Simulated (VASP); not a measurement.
Wanted: the native input for a VASP 6.6.1 run.

- Task: single point
- Functional: PBE
- Potentials or basis: VASP PAW PBE potentials, release 64 (Sn_d, F)
- Cutoff: 520 eV
- k mesh: 4 × 4 × 4
- Occupations: gaussian, width 0.1 eV
- Spin: no spin polarisation
- Dipole correction: no
- Further INCAR settings: ALGO = Normal; EDIFF = 1e-07; NBANDS = 44

The structure of Sn2F lies in POSCAR:

```
Sn2F
1.0
    6.2500457536      0.0000000000      0.0000000000
    0.0000000000      7.8525707497      0.0000000000
    0.0000000000      0.0000000000      2.9287882383
Sn F
4 2
Direct
    0.4669231770      0.7850535433      0.5000000000
    0.9669231770      0.7149464567      0.0000000000
    0.5330768230      0.2149464567      0.5000000000
    0.0330768230      0.2850535433      0.0000000000
    0.5000000000      0.5000000000      0.5000000000
    0.0000000000      0.0000000000      0.0000000000
```

The input as run:

INCAR

```
PREC = Accurate
ENCUT = 520
EDIFF = 1E-7
ISMEAR = 0
SIGMA = 0.1
LREAL = F
LASPH = T
NELM = 100
ALGO = Normal
ISIF = 2
LWAVE = F
LCHARG = F
GGA = PE
NBANDS = 44
```

KPOINTS

```
Automatic mesh
0
Gamma
  4 4 4
```

Potentials or basis: VASP PAW PBE potentials, release 64 (Sn_d, F).

The run is started by

```sh
$ cat potpaw_PBE.64/Sn_d/POTCAR potpaw_PBE.64/F/POTCAR > POTCAR
$ mpirun -np 1 vasp_std > vasp.out
```

Results of the run:

| Property | Result |
| --- | --- |
| Pressure | -0.1 GPa |
| Largest force | 0.028 eV/Å |
| Band gap on the k mesh | zero (bands 35 and 36 overlap by 4.08 eV) |

Caveat: the k points lie up to 0.54 Å⁻¹ apart, too coarse for converged energies and pressures of a metal; spin-orbit coupling is left out, which moves the levels of the heavy elements.

Wall time 91 s on 1 thread of AMD EPYC 9R45 96-Core Processor (Zen 5), on a shared host, peak memory 0.28 GiB.
